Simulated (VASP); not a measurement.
# PrHRh3 (R3m) in VASP: further runs, part 2 of 2

VASP 6.6.1. The steps go on from the part before.

## 3. Single point, PBE

This run uses another cell than the first one, of 14.54 Å³/atom.

The input, INCAR:

```
PREC     = Accurate       # precision mode
ENCUT    = 500            # plane-wave cutoff, eV
EDIFF    = 1E-6           # SCF threshold, eV
ISMEAR   = 0              # smearing method
SIGMA    = 0.1            # smearing width, eV
LREAL    = False          # projectors in reciprocal space
LASPH    = True           # aspherical terms in the spheres
NELM     = 200            # most SCF steps
ALGO     = Normal         # electronic algorithm
ISIF     = 2              # what is computed and relaxed
LWAVE    = False          # write WAVECAR
LCHARG   = True           # write CHGCAR
GGA      = PE             # functional
LELF     = True           # ELF
LVHAR    = True         
NBANDS   = 36             # bands
GGA_COMPAT= False        
LMAXMIX  = 6              # l up to which the mixer works
```

The input, KPOINTS:

```
Automatic mesh
0
Gamma
  6 6 6
```

The input, POSCAR:

```
PrHRh3
1.0
    2.9492327490      1.7027403216      2.4121311765
   -2.9492327490      1.7027403216      2.4121311765
    0.0000000000     -3.4054806431      2.4121311765
Pr H Rh
1 1 3
Direct
    0.9991048458      0.9991048458      0.9991048458
    0.5540236769      0.5540236769      0.5540236769
    0.4980833605      0.0043705763      0.4980833605
    0.4980833605      0.4980833605      0.0043705763
    0.0043705763      0.4980833605      0.4980833605
```

Potentials or basis: VASP PAW PBE potentials, release 64 (Pr_3, H, Rh_pv), 4f in core.

On the command line:

```
> cat potpaw_PBE.64/Pr_3/POTCAR potpaw_PBE.64/H/POTCAR potpaw_PBE.64/Rh_pv/POTCAR > POTCAR
> mpirun -np 1 vasp_std > vasp.out
```

OUTCAR:

```text
PREC = Accurate
   ENCUT = 500
   EDIFF = 1E-6
   ISMEAR = 0
   LREAL = False
   LASPH = True
   NELM = 200
   ISIF = 2
   GGA = PE

 ion  position               nearest neighbor table
   1  0.999  0.999  0.999-   3 2.95   5 2.95   4 2.95   4 2.95   4 2.95   3 2.95   5 2.95   3 2.95
                             5 2.95   5 2.96   3 2.96   4 2.96
   2  0.554  0.554  0.554-   3 1.91   5 1.91   4 1.91
   3  0.498  0.004  0.498-   2 1.91   5 2.91   4 2.91   1 2.95   1 2.95   1 2.95   4 2.95   4 2.95
                             5 2.95   5 2.95   1 2.96   5 2.99   4 2.99
   4  0.498  0.498  0.004-   2 1.91   3 2.91   5 2.91   1 2.95   1 2.95   1 2.95   3 2.95   5 2.95
                             5 2.95   3 2.95   1 2.96   5 2.99   3 2.99
   5  0.004  0.498  0.498-   2 1.91   3 2.91   4 2.91   1 2.95   1 2.95   1 2.95   4 2.95   4 2.95
                             3 2.95   3 2.95   1 2.96   3 2.99   4 2.99

  LATTYP: Found a trigonal (rhomboedric) cell.
 ALAT       =     4.1732092235
 COS(alpha) =     0.0011327501

  Lattice vectors:

 A1 = (   2.9492327490,   1.7027403216,   2.4121311765)
 A2 = (  -2.9492327490,   1.7027403216,   2.4121311765)
 A3 = (   0.0000000000,  -3.4054806431,   2.4121311765)

Analysis of symmetry for initial positions (statically):
=====================================================================
 Subroutine PRICEL returns:
 Original cell was already a primitive cell.

 Routine SETGRP: Setting up the symmetry group for a
 trigonal (rhombohedral) supercell.

 Subroutine GETGRP returns: Found  6 space group operations
 (whereof  6 operations were pure point group operations)
 out of a pool of 12 trial point group operations.

The static configuration has the point symmetry C_3v.

Analysis of symmetry for dynamics (positions and initial velocities):
=====================================================================
 Subroutine PRICEL returns:
 Original cell was already a primitive cell.

 Routine SETGRP: Setting up the symmetry group for a
 trigonal (rhombohedral) supercell.

 Subroutine GETGRP returns: Found  6 space group operations
 (whereof  6 operations were pure point group operations)
 out of a pool of 12 trial point group operations.

The dynamic configuration has the point symmetry C_3v.

 Subroutine INISYM returns: Found  6 space group operations
 (whereof  6 operations are pure point group operations),
 and found     1 'primitive' translations

----------------------------------------------------------------------------------------

                                     Primitive cell

  volume of cell :      72.6791

  direct lattice vectors                    reciprocal lattice vectors
     2.949232749  1.702740322  2.412131176     0.169535619  0.097881435  0.138190384
    -2.949232749  1.702740322  2.412131176    -0.169535619  0.097881435  0.138190384
     0.000000000 -3.405480643  2.412131176     0.000000000 -0.195762871  0.138190384

  length of vectors
     4.173209224  4.173209224  4.173209224     0.239624047  0.239624047  0.239624047

  position of ions in fractional coordinates (direct lattice)
     0.999104846  0.999104846  0.999104846
     0.554023677  0.554023677  0.554023677
     0.498083360  0.004370576  0.498083360
     0.498083360  0.498083360  0.004370576
     0.004370576  0.498083360  0.498083360

  ion indices of the primitive-cell ions
   primitive index   ion index
                 1           1
                 2           2
[... 27 lines left out ...]

 Found     32 irreducible k-points:

 Following reciprocal coordinates:
            Coordinates               Weight
  0.000000  0.000000  0.000000      1.000000
  0.166667 -0.000000  0.000000      6.000000
  0.333333 -0.000000  0.000000      6.000000
  0.500000 -0.000000  0.000000      3.000000
  0.166667  0.166667  0.000000      6.000000
  0.333333  0.166667  0.000000     12.000000
[... 16 lines left out ...]
  0.500000  0.500000  0.166667      6.000000
 -0.333333  0.500000  0.166667     12.000000
 [... further k-points ...]
   k-points           NKPTS =     32   k-points in BZ     NKDIM =     32   number of bands    NBANDS=     36
   number of dos      NEDOS =    301   number of ions     NIONS =      5
   total plane-waves  NPLWV =  27000
   dimension x,y,z NGX =    30 NGY =   30 NGZ =   30
   dimension x,y,z NGXF=    60 NGYF=   60 NGZF=   60
   ions per type =               1   1   3
   NGX,Y,Z   is equivalent  to a cutoff of  11.95, 11.95, 11.95 a.u.
   NGXF,Y,Z  is equivalent  to a cutoff of  23.90, 23.90, 23.90 a.u.
 SYSTEM =  unknown system
   PREC   = accura    normal or accurate (medium, high low for compatibility)
   ISTART =      0    job   : 0-new  1-cont  2-samecut
   ICHARG =      2    charge: 1-file 2-atom 10-const
   ISPIN  =      1    spin polarized calculation?
   LNONCOLLINEAR =      F non collinear calculations
   LSORBIT =      F    spin-orbit coupling
   LASPH  =      T    aspherical Exc in radial PAW
   ENCUT  =  500.0 eV  36.75 Ry    6.06 a.u.   7.61  7.61  7.61*2*pi/ulx,y,z
   NELM   =    200;   NELMIN=  2; NELMDL= -5     # of ELM steps
   EDIFF  = 0.1E-05   stopping-criterion for ELM
   LREAL  =      F    real-space projection
   EDIFFG = 0.1E-04   stopping-criterion for IOM
   NSW    =      0    number of steps for IOM
   IBRION =     -1    ionic relax: 0-MD 1-quasi-New 2-CG
   NFREE  =      0    steps in history (QN), initial steepest desc. (CG)
   ISIF   =      2    stress and relaxation
   ISYM   =      2    0-nonsym 1-usesym 2-fastsym
   POTIM  = 0.5000    time-step for ionic-motion
   TEBEG  =    0.0;   TEEND  =   0.0 temperature during run
   PSTRESS=    0.0 pullay stress
   NELECT =      57.0000    total number of electrons
   NUPDOWN=      -1.0000    fix difference up-down
   EMIN   =  10.00;   EMAX   =-10.00  energy-range for DOS
   EFERMI =   0.00;   METHOD = LEGACY
   ISMEAR =     0;   SIGMA  =   0.10  broadening in eV -4-tet -1-fermi 0-gaus
   EFERMI_NEDOS =   21; number of points for ismear=-14 and -15
   IALGO  =     38    algorithm
   IMIX   =      4    mixing-type and parameters
     AMIX     =   0.40;   BMIX     =  1.00
     AMIX_MAG =   1.60;   BMIX_MAG =  1.00
  volume/ion in A,a.u.               =      14.54        98.09
  Fermi-wavevector in a.u.,A,eV,Ry     =   1.509721  2.852958 31.011163  2.279256
  Thomas-Fermi vector in A             =   2.620005
   LORBIT       =      0    0 simple, 1 ext, 2 COOP (PROOUT), +10 PAW based schemes
   GGA     = PE    functional components
   LHFCALC =     F    Hartree Fock is set to
   AEXX    =    0.0000 exact exchange contribution
   IVDW    =     0    specifies the selected vdW correction
   LEPSILON=     F    determine dielectric tensor
   LRPA    =     F    only Hartree local field effects (RPA)
 non-spin polarized calculation
 Gauss-broadening in eV      SIGMA  =   0.10
  energy-cutoff  :      500.00
  volume of cell :       72.68
 maximum number of plane-waves:      1856
   NGX = 15   NGY = 15   NGZ = 15

 number of electron      56.9999992 magnetization

 Free energy of the ion-electron system (eV)
  ---------------------------------------------------
  ext. energy  EPLUGINS =         0.00000000
  ---------------------------------------------------
  free energy    TOTEN  =       -31.48938660 eV

  energy without entropy =      -31.45822601  energy(sigma->0) =      -31.47380630

 E-fermi :   8.0859     XC(G=0): -12.5777

 val. band max:        8.0805232049   @ k =   0.5000   0.3333   0.1667
 cond. band min:       8.0870105335   @ k =  -0.3333   0.5000   0.1667
 fundamental gap:      0.0064873286
 Fermi energy:         8.0858659279

 k-point     1 :       0.0000    0.0000    0.0000
  band No.  band energies     occupation
      1     -37.8266      2.00000
      2     -37.8073      2.00000
      3     -37.8073      2.00000
      4     -37.6238      2.00000
      5     -37.6238      2.00000
      6     -37.6200      2.00000
[... 925 lines left out ...]
     35      12.3576      0.00000
     36      13.7082      0.00000

 [... further k-points ...]
[... 5 lines left out ...]
  --------------------------------------------------------------------------------------
  -------------------------------------------------------------------------------------
  Total        0.0329181      0.0329181      0.0425445      0.0000000      0.0000000      0.0000000
  in kB        0.7256648      0.7256648      0.9378732      0.0000000      0.0000000      0.0000000
  external PRESSURE =       0.7964009 kB  Pullay stress =       0.0000000 kB

 VOLUME and BASIS-vectors are now :
 -----------------------------------------------------------------------------
  energy-cutoff  :      500.00
  volume of cell :       72.68
      direct lattice vectors                 reciprocal lattice vectors
     2.949232749  1.702740322  2.412131176     0.169535619  0.097881435  0.138190384
    -2.949232749  1.702740322  2.412131176    -0.169535619  0.097881435  0.138190384
     0.000000000 -3.405480643  2.412131176     0.000000000 -0.195762871  0.138190384

 POSITION                                       TOTAL-FORCE (eV/Angst)
 -----------------------------------------------------------------------------------
      0.00000      0.00000      7.22992         0.000000      0.000000      0.025814
      0.00000      0.00000      4.00913         0.000000      0.000000      0.028811
      1.45607     -0.84066      2.41343         0.016477     -0.009513     -0.018208
      0.00000      1.68133      2.41343         0.000000      0.019026     -0.018208
     -1.45607     -0.84066      2.41343        -0.016477     -0.009513     -0.018208
 -----------------------------------------------------------------------------------
    total drift:                                0.000000      0.000002     -0.000133

  FREE ENERGIE OF THE ION-ELECTRON SYSTEM (eV)
  ---------------------------------------------------
  free  energy   TOTEN  =       -31.4893865979 eV

  energy  without entropy=      -31.4582260063  energy(sigma->0) =      -31.47380630
```

It took 57 s on 1 thread of Intel Xeon Platinum 8488C (Sapphire Rapids), shared host; peak memory 0.21 GiB.

What came out:

```yaml
Free_energy: -31.4894 eV
Pressure: 0.1 GPa
Largest_force: 0.029 eV/Å
Band_gap_on_the_k_mesh: zero (an odd number of electrons rules out a gap without spin polarisation)
```

Forces on the atoms (eV/Å):
```
Pr   0.000  0.000  0.026
H    0.000  0.000  0.029
Rh   0.016 -0.010 -0.018
Rh   0.000  0.019 -0.018
Rh  -0.016 -0.010 -0.018
```

Caveat: spin-orbit coupling is left out, which moves the levels of the heavy elements; the 4f electrons are frozen in the core, so they carry no moment and show no levels.

## 4. Single point, PBE

This run uses another cell than the first one, of 14.59 Å³/atom.

The input, INCAR:

```
PREC     = Accurate       # precision mode
ENCUT    = 500            # plane-wave cutoff, eV
EDIFF    = 1E-6           # SCF threshold, eV
ISMEAR   = 0              # smearing method
SIGMA    = 0.1            # smearing width, eV
LREAL    = F              # projectors in reciprocal space
LASPH    = T              # aspherical terms in the spheres
NELM     = 200            # most SCF steps
ALGO     = Normal         # electronic algorithm
ISIF     = 2              # what is computed and relaxed
LWAVE    = F              # write WAVECAR
LCHARG   = F              # write CHGCAR
GGA      = PE             # functional
NBANDS   = 36             # bands
GGA_COMPAT= F            
LMAXMIX  = 6              # l up to which the mixer works
```

The input, KPOINTS:

```
regular mesh
0
Gamma
  6 6 6
```

The input, POSCAR:

```
PrHRh3
1.0
    2.9531482532      1.7050009389      2.4153627048
   -2.9531482532      1.7050009389      2.4153627048
    0.0000000000     -3.4100018778      2.4153627049
Pr H Rh
1 1 3
Direct
    0.9948584604      0.9948584604      0.9948584604
    0.5696570666      0.5696570666      0.5696570666
    0.4931433376      0.0028636177      0.4931433376
    0.4931433376      0.4931433376      0.0028636177
    0.0028636177      0.4931433376      0.4931433376
```

On the command line:

```
> cat potpaw_PBE.64/Pr_3/POTCAR potpaw_PBE.64/H/POTCAR potpaw_PBE.64/Rh_pv/POTCAR > POTCAR
> mpirun -np 1 vasp_std > vasp.out
```

It took 60 s on 1 thread of Intel Xeon Platinum 8488C (Sapphire Rapids), shared host; peak memory 0.21 GiB.

Results (log left out):

```yaml
Free_energy: -31.4910 eV
Pressure: 0.0 GPa
Largest_force: 0.007 eV/Å
Band_gap_on_the_k_mesh: zero (an odd number of electrons rules out a gap without spin polarisation)
```

Forces in eV/Å, atoms in the order of the input:
```
Pr   0.000  0.000  0.007
H    0.000  0.000 -0.006
Rh  -0.001  0.000 -0.001
Rh   0.000 -0.001 -0.001
Rh   0.001  0.000 -0.001
```

Levels at points of the mesh, in eV from the Fermi level:
```
           k point  band 25  band 26  band 27  band 28  band 29  band 30  band 31  band 32
(0.00, 0.00, 0.00)    -0.49     0.37     0.63     0.63     0.65     2.41     3.71     3.71
(0.50, 0.00, 0.00)    -0.93    -0.89    -0.89    -0.78    -0.29     0.63     2.33     2.40
(0.50, 0.50, 0.00)    -1.36    -1.30    -1.25    -0.82    -0.73    -0.50     2.51     2.68
(0.50, 0.50, 0.50)    -1.27    -1.27     0.36     0.36     0.38     2.95     2.98     2.98
```

Caveat: spin-orbit coupling is left out, which moves the levels of the heavy elements; the 4f electrons are frozen in the core, so they carry no moment and show no levels. Spin polarisation is off, so any magnetic state and its effect on volume and gap are missing.

## 5. Single point, PBE

This run uses another cell than the first one, of 14.59 Å³/atom.

The input, INCAR:

```
SYSTEM = PrHRh3
  PREC = Accurate
  ENCUT = 500
  EDIFF = 1E-6
  ISMEAR = 0
  SIGMA = 0.1
  LREAL = .FALSE.
  LASPH = .TRUE.
  NELM = 200
  ALGO = Normal
  ISIF = 2
  LWAVE = .FALSE.
  LCHARG = .TRUE.
  GGA = PE
  LELF = .TRUE.
  LVHAR = .TRUE.
  NBANDS = 36
  GGA_COMPAT = .FALSE.
  LMAXMIX = 6
```

The input, KPOINTS:

```
regular mesh
0
G
  6 6 6
  0 0 0
```

The input, POSCAR:

```
PrHRh3
1.0
    2.9532553122      1.7050627495      2.4150814333
   -2.9532553122      1.7050627495      2.4150814333
    0.0000000000     -3.4101254989      2.4150814333
Pr H Rh
1 1 3
Direct
    0.9948396817      0.9948396817      0.9948396817
    0.5696667534      0.5696667534      0.5696667534
    0.4931345394      0.0028903061      0.4931345394
    0.4931345394      0.4931345394      0.0028903061
    0.0028903061      0.4931345394      0.4931345394
```

On the command line:

```
> cat potpaw_PBE.64/Pr_3/POTCAR potpaw_PBE.64/H/POTCAR potpaw_PBE.64/Rh_pv/POTCAR > POTCAR
> mpirun -np 1 vasp_std > vasp.out
```

It took 56 s on 1 thread of Intel Xeon Platinum 8488C (Sapphire Rapids), shared host; peak memory 0.21 GiB.

Results (log left out):

```yaml
Free_energy: -31.4910 eV
Pressure: 0.0 GPa
Largest_force: 0.008 eV/Å
Band_gap_on_the_k_mesh: zero (an odd number of electrons rules out a gap without spin polarisation)
```

Forces on the atoms (eV/Å):
```
Pr   0.000  0.000  0.008
H    0.000  0.000 -0.005
Rh   0.000  0.000 -0.001
Rh   0.000  0.000 -0.001
Rh   0.000  0.000 -0.001
```

Levels at points of the mesh, in eV from the Fermi level:
```tsv
k point	band 25	band 26	band 27	band 28	band 29	band 30	band 31	band 32
(0.00, 0.00, 0.00)	-0.49	0.37	0.63	0.63	0.65	2.41	3.71	3.71
(0.50, 0.00, 0.00)	-0.93	-0.89	-0.89	-0.78	-0.29	0.63	2.33	2.40
(0.50, 0.50, 0.00)	-1.36	-1.30	-1.25	-0.82	-0.73	-0.50	2.51	2.68
(0.50, 0.50, 0.50)	-1.27	-1.27	0.36	0.36	0.38	2.95	2.98	2.98
```

Caveat: spin-orbit coupling is left out, which moves the levels of the heavy elements; the 4f electrons are frozen in the core, so they carry no moment and show no levels. Spin polarisation is off, so any magnetic state and its effect on volume and gap are missing.

## 6. Overview

| cell | gap on the mesh (eV) | pressure (GPa) | largest force (eV/Å) |
| --- | --- | --- | --- |
| a = 4.137 Å, 5 atoms, atomic positions A | none | 4.1 | 0.01 |
| a = 4.173 Å, angles 89.9°, 5 atoms, atomic positions B | none | 0.1 | 0.03 |
| a = 4.179 Å, angles 89.9°, 5 atoms, atomic positions C | none | 0.0 | 0.01 |

Alike in all rows: task single point; level PBE; potentials or basis VASP PAW PBE potentials, release 64 (Pr_3, H, Rh_pv), 4f in core; no spin polarisation; k mesh 6 × 6 × 6; cutoff (eV) 500; smearing gaussian 0.1 eV.

Caveats: spin-orbit coupling is left out, which moves the levels of the heavy elements; the 4f electrons are frozen in the core, so they carry no moment and show no levels; the cell stands under pressure (at least some runs).

Total energies depend on the potentials used, so only differences within one code and one set of settings carry meaning.

The gap in the log of VASP goes by the Fermi energy; the results here count the filled bands.